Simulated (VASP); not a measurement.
# Zn18S17 (a cell with a defect) in VASP: further runs, part 2 of 2

VASP 6.6.1.

**3. Electric field gradients, r2SCAN, collinear spin**

The input, POSCAR:

```
Zn18S17
1.0
    5.7180000000      3.3012888392      0.0000000000
   -5.7180000000      3.3012888392      0.0000000000
    0.0000000000      0.0000000000     18.6899900000
Zn S
18 17
Direct
    0.0001186389      0.0000000000     -0.0002292443
    0.3334137317      0.6666380533     -0.0002715093
    0.6667756784      0.3333619467     -0.0002715093
   -0.0194527911      0.0000000000      0.5042213252
    0.3332532280      0.6512279385      0.5033445199
    0.6820252895      0.3487720615      0.5033445199
    0.3337849377      0.3333088482      0.1649927271
    0.6670580595      0.0000000000      0.1648825013
    0.0004760894      0.6666911518      0.1649927271
    0.3336142165      1.0000000000      0.6695878893
    0.6655824119      0.6659507300      0.6689051102
   -0.0003683181      0.3340492700      0.6689051102
    0.3343089285      1.0000000000      0.3239868212
    0.6675771043      0.6668587523      0.3306934418
    0.0007183520      0.3331412477      0.3306934418
    0.3331080306      0.3335743620      0.8344706484
    0.6667064993      0.0000000000      0.8344723095
   -0.0004663314      0.6664256380      0.8344706484
    0.0003292592      0.0000000000      0.1259959114
    0.3337067318      0.6664634817      0.1259675415
    0.6672432500      0.3335365183      0.1259675415
    0.0018914379      0.0000000000      0.6254119759
    0.3329649695      0.6691211538      0.6248721885
    0.6638438157      0.3308788462      0.6248721885
    0.3341604727      0.3336882159      0.2928735394
    0.6679043666      0.0000000000      0.2927166074
    0.0004722569      0.6663117841      0.2928735394
    0.3330590217      1.0000000000      0.7923982047
    0.6664554794      0.6666828339      0.7920249549
   -0.0002273545      0.3333171661      0.7920249549
    0.6663702228      0.6663560549      0.4561978594
    0.0000141680      0.3336439451      0.4561978594
    0.3333875812      0.3333782485      0.9588312741
    0.6668478997      0.0000000000      0.9588416559
    0.0000093327      0.6666217515      0.9588312741
```

The input, INCAR.step1:

```
SYSTEM = Zn18S17
ALGO = Normal
EDIFF = 1E-4
ENCUT = 520
GGA = PE
ISMEAR = -1
ISPIN = 2
LASPH = .True.
LCHARG = .False.
LREAL = Auto
LUSENCCL = .False.
LWAVE = .True.
MAGMOM = 0 0 0 0.5 0.5 0.5 0 0 0 0 0 0 0.5 0 0 0 0 0 0 0 0 0 0 0 0 0 0 0 0 0 0 0 0 0 0
NBANDS = 186
NELECT = 317.0
NELM = 150
PREC = Accurate
SIGMA = 0.01
```

The input, INCAR.step2:

```
SYSTEM = Zn18S17
ALGO = Normal
EDIFF = 1E-8
ENCUT = 520
ISIF = 2
ISMEAR = -1
ISPIN = 2
ISTART = 1
LASPH = .True.
LCHARG = .False.
LEFG = .True.
LMIXTAU = .True.
LORBIT = 11
LREAL = Auto
LUSENCCL = .False.
LWAVE = .False.
MAGMOM = 0 0 0 0.5 0.5 0.5 0 0 0 0 0 0 0.5 0 0 0 0 0 0 0 0 0 0 0 0 0 0 0 0 0 0 0 0 0 0
METAGGA = R2SCAN
NBANDS = 186
NELECT = 317.0
NELM = 150
PREC = Accurate
SIGMA = 0.01
```

The input, KPOINTS:

```
k-points
0
Gamma
  3 3 1
  0 0 0
```

Potentials or basis: VASP PAW PBE potentials, release 64 (Zn, S).

Launch:

```bash
> cat potpaw_PBE.64/Zn/POTCAR potpaw_PBE.64/S/POTCAR > POTCAR
> cp INCAR.step1 INCAR
> mpirun -np 1 vasp_std > vasp.out
> cp INCAR.step2 INCAR
> mpirun -np 1 vasp_std > vasp.out
```

OUTCAR:

```text
SYSTEM = Zn18S17
   EDIFF = 1E-8
   ENCUT = 520
   ISIF = 2
   ISMEAR = -1
   ISPIN = 2
   ISTART = 1
   LASPH = .True.
   LORBIT = 11
   LREAL = Auto
   METAGGA = R2SCAN
   NELECT = 317.0
   NELM = 150
   PREC = Accurate

 ion  position               nearest neighbor table
   1  0.000  0.000  1.000-  34 2.33  33 2.33  35 2.33  19 2.36
   2  0.333  0.667  1.000-  33 2.33  34 2.33  35 2.33  20 2.36
   3  0.667  0.333  1.000-  35 2.33  34 2.33  33 2.33  21 2.36
   4  0.981  0.000  0.504-  22 2.27  32 2.32  31 2.32
   5  0.333  0.651  0.503-  23 2.27  32 2.32  31 2.32
   6  0.682  0.349  0.503-  24 2.27  31 2.32  32 2.32
   7  0.334  0.333  0.165-  20 2.32  21 2.32  19 2.32  25 2.39
   8  0.667  0.000  0.165-  19 2.32  20 2.32  21 2.32  26 2.39
   9  0.000  0.667  0.165-  21 2.32  20 2.32  19 2.32  27 2.39
  10  0.334  0.000  0.670-  28 2.30  24 2.34  23 2.34  22 2.34
  11  0.666  0.666  0.669-  29 2.30  24 2.36  23 2.36  22 2.36
  12  1.000  0.334  0.669-  30 2.30  23 2.36  24 2.36  22 2.36
  13  0.334  0.000  0.324-  26 2.28  27 2.28  25 2.28
  14  0.668  0.667  0.331-  26 2.31  27 2.31  25 2.31  31 2.35
  15  0.001  0.333  0.331-  26 2.31  25 2.31  27 2.31  32 2.35
  16  0.333  0.334  0.834-  33 2.32  28 2.34  30 2.34  29 2.34
  17  0.667  0.000  0.834-  34 2.32  30 2.34  29 2.34  28 2.34
[... 16 lines left out ...]
  34  0.667  0.000  0.959-  17 2.32   1 2.33   2 2.33   3 2.33
  35  0.000  0.667  0.959-  18 2.32   3 2.33   1 2.33   2 2.33

[... 1749 lines left out ...]
 ion       V_xx      V_yy      V_zz     asymmetry (V_yy - V_xx)/ V_zz
----------------------------------------------------------------------
   1      -4.515    -4.490     9.006       0.003
   2      -4.672    -4.437     9.109       0.026
   3      -4.670    -4.439     9.109       0.025
   4     -65.416   -37.082   102.499       0.276
   5     -61.983   -35.009    96.992       0.278
   6     -61.982   -35.004    96.986       0.278
[... 27 lines left out ...]
  34      -1.987    -1.808     3.795       0.047
  35      -1.938    -1.853     3.791       0.022
----------------------------------------------------------------------

           NMR quadrupolar parameters

 Cq : quadrupolar parameter    Cq=e*Q*V_zz/h
 eta: asymmetry parameters     (V_yy - V_xx)/ V_zz
 Q  : nuclear electric quadrupole moment in mb (millibarn)
----------------------------------------------------------------------
 ion       Cq(MHz)       eta       Q (mb)
----------------------------------------------------------------------
   1       0.022       0.003       1.000
   2       0.022       0.026       1.000
   3       0.022       0.025       1.000
   4       0.248       0.276       1.000
   5       0.235       0.278       1.000
   6       0.235       0.278       1.000
[... 27 lines left out ...]
  34       0.009       0.047       1.000
  35       0.009       0.022       1.000
----------------------------------------------------------------------

 total charge

# of ion       s       p       d       tot
------------------------------------------
    1        0.497   0.473   9.817  10.786
    2        0.497   0.472   9.817  10.786
    3        0.497   0.472   9.817  10.786
    4        0.517   0.413   9.802  10.731
    5        0.515   0.411   9.801  10.728
    6        0.515   0.411   9.801  10.728
[... 27 lines left out ...]
   34        1.301   2.464   0.000   3.765
   35        1.301   2.464   0.000   3.765
--------------------------------------------------
tot         31.196  50.143 176.648 257.987

 magnetization (x)

# of ion       s       p       d       tot
------------------------------------------
    1        0.000   0.000   0.000   0.000
    2        0.000   0.000   0.000   0.000
    3        0.000   0.000   0.000   0.000
    4        0.017   0.029   0.001   0.048
    5        0.020   0.032   0.001   0.054
    6        0.020   0.032   0.001   0.054
[... 27 lines left out ...]
   34        0.000   0.000   0.000   0.000
   35        0.000   0.000   0.000   0.000
--------------------------------------------------
tot          0.090   0.249   0.010   0.349
```

OUTCAR.step1:

```text
SYSTEM = Zn18S17
   EDIFF = 1E-4
   ENCUT = 520
   GGA = PE
   ISMEAR = -1
   ISPIN = 2
   LASPH = .True.
   LREAL = Auto
[... 1707 lines left out ...]
      1.90554      3.40296      9.40750         0.006011     -0.029510      0.003175
[... 27 lines left out ...]
      3.81304      2.20146     17.92074        -0.002374     -0.001371      0.011017
     -3.81169      2.20074     17.92055        -0.000791      0.003510      0.011126
 -----------------------------------------------------------------------------------
    total drift:                                0.001003      0.000531      0.003602

  FREE ENERGIE OF THE ION-ELECTRON SYSTEM (eV)
  ---------------------------------------------------
  free  energy   TOTEN  =      -118.1166379725 eV

  energy  without entropy=     -118.1136550566  energy(sigma->0) =     -118.11514651
```

Wall time 15 min (1 × NVIDIA H100 80GB with 1 thread of AMD EPYC 7R13 (Zen 3), shared host); peak memory 2.3 GiB.

Results:

```
Free energy                                           : -329.9517 eV
Largest force                                         : 0.132 eV/Å
Net moment                                            : 1.00 μB per cell
Site moments                                          : Zn +0.00, +0.05, +0.03, -0.00 (each value once); S +0.00, +0.01, -0.00, +0.04 (each value once) μB
Largest electric field gradient by atom               : Zn +9.0, +9.1, +102.5, +97.0, +25.8, -19.4, -19.0, +116.9, +16.4, -5.2 (each value once); S -2.9, -3.1, +26.5, +26.3, +17.8, +17.6, +11.1, +12.6, -26.5, +3.8 (each value once) V/Å²
Valence electrons inside the program's atomic spheres : Zn 10.79, 10.73, 10.80, 10.78, 10.76, 10.81 (each value once); S 3.77, 3.76, 3.75 (each value once)
```

Forces in eV/Å, atoms in the order of the input:
```
Zn   0.002  0.001 -0.025
Zn  -0.002 -0.001 -0.028
Zn  -0.002 -0.002 -0.028
Zn  -0.056 -0.032  0.045
Zn   0.058  0.000  0.046
Zn   0.029  0.051  0.046
Zn   0.007  0.015 -0.032
Zn  -0.027 -0.015 -0.030
Zn   0.017 -0.001 -0.032
Zn   0.000  0.000  0.027
Zn  -0.004  0.003 -0.002
Zn   0.000 -0.004 -0.002
Zn   0.013  0.007 -0.131
Zn   0.003 -0.027  0.012
Zn  -0.022  0.016  0.012
Zn   0.000  0.022  0.014
Zn  -0.027 -0.016  0.014
Zn   0.019 -0.011  0.014
S    0.002  0.001  0.016
S   -0.004  0.002  0.018
S    0.000 -0.004  0.018
S   -0.010 -0.006 -0.015
S    0.010 -0.009  0.000
S   -0.003  0.013  0.000
S    0.023 -0.012 -0.004
S   -0.026 -0.015  0.000
S    0.001  0.026 -0.004
S    0.006  0.003  0.005
S    0.000 -0.009 -0.020
S   -0.008  0.004 -0.020
S   -0.003  0.011  0.026
S    0.008 -0.008  0.026
S    0.001 -0.003  0.011
S   -0.003 -0.002  0.011
S   -0.002  0.002  0.011
```

Electric field gradients, principal values (V/Å²):
| atom | least | middle | greatest (by size) |
| --- | --- | --- | --- |
| 1 Zn | -4.490 | -4.515 | 9.006 |
| 2 Zn | -4.437 | -4.672 | 9.109 |
| 3 Zn | -4.439 | -4.670 | 9.109 |
| 4 Zn | -37.082 | -65.416 | 102.499 |
| 5 Zn | -35.009 | -61.983 | 96.992 |
| 6 Zn | -35.004 | -61.982 | 96.986 |
| 7 Zn | -12.417 | -13.338 | 25.755 |
| 8 Zn | -12.495 | -13.290 | 25.784 |
| 9 Zn | -12.421 | -13.338 | 25.759 |
| 10 Zn | 8.955 | 10.405 | -19.360 |
| 11 Zn | 9.074 | 9.918 | -18.991 |
| 12 Zn | 9.072 | 9.915 | -18.987 |
| 13 Zn | -58.349 | -58.566 | 116.915 |
| 14 Zn | -8.038 | -8.385 | 16.423 |
| 15 Zn | -8.035 | -8.390 | 16.425 |
| 16 Zn | 2.456 | 2.745 | -5.200 |
| 17 Zn | 2.534 | 2.654 | -5.188 |
| 18 Zn | 2.452 | 2.745 | -5.197 |
| 19 S | 0.590 | 2.353 | -2.943 |
| 20 S | 0.580 | 2.488 | -3.068 |
| 21 S | 0.579 | 2.489 | -3.068 |
| 22 S | -12.077 | -14.401 | 26.478 |
| 23 S | -12.194 | -14.062 | 26.256 |
| 24 S | -12.193 | -14.062 | 26.256 |
| 25 S | -3.700 | -14.122 | 17.823 |
| 26 S | -3.676 | -13.937 | 17.614 |
| 27 S | -3.700 | -14.123 | 17.824 |
| 28 S | -5.533 | -5.584 | 11.117 |
| 29 S | -6.271 | -6.360 | 12.631 |
| 30 S | -6.271 | -6.360 | 12.631 |
| 31 S | 12.523 | 13.985 | -26.509 |
| 32 S | 12.523 | 13.986 | -26.509 |
| 33 S | -1.854 | -1.937 | 3.791 |
| 34 S | -1.808 | -1.987 | 3.795 |
| 35 S | -1.853 | -1.938 | 3.791 |

Caveat: the cell carries a net charge on a neutralising background, which shifts energy and pressure; without QUAD_EFG the Cq values of the log hold for a quadrupole moment of 1 mb, not for the nuclei; the PAW data sets were made with another functional, which shifts forces and pressure a little.
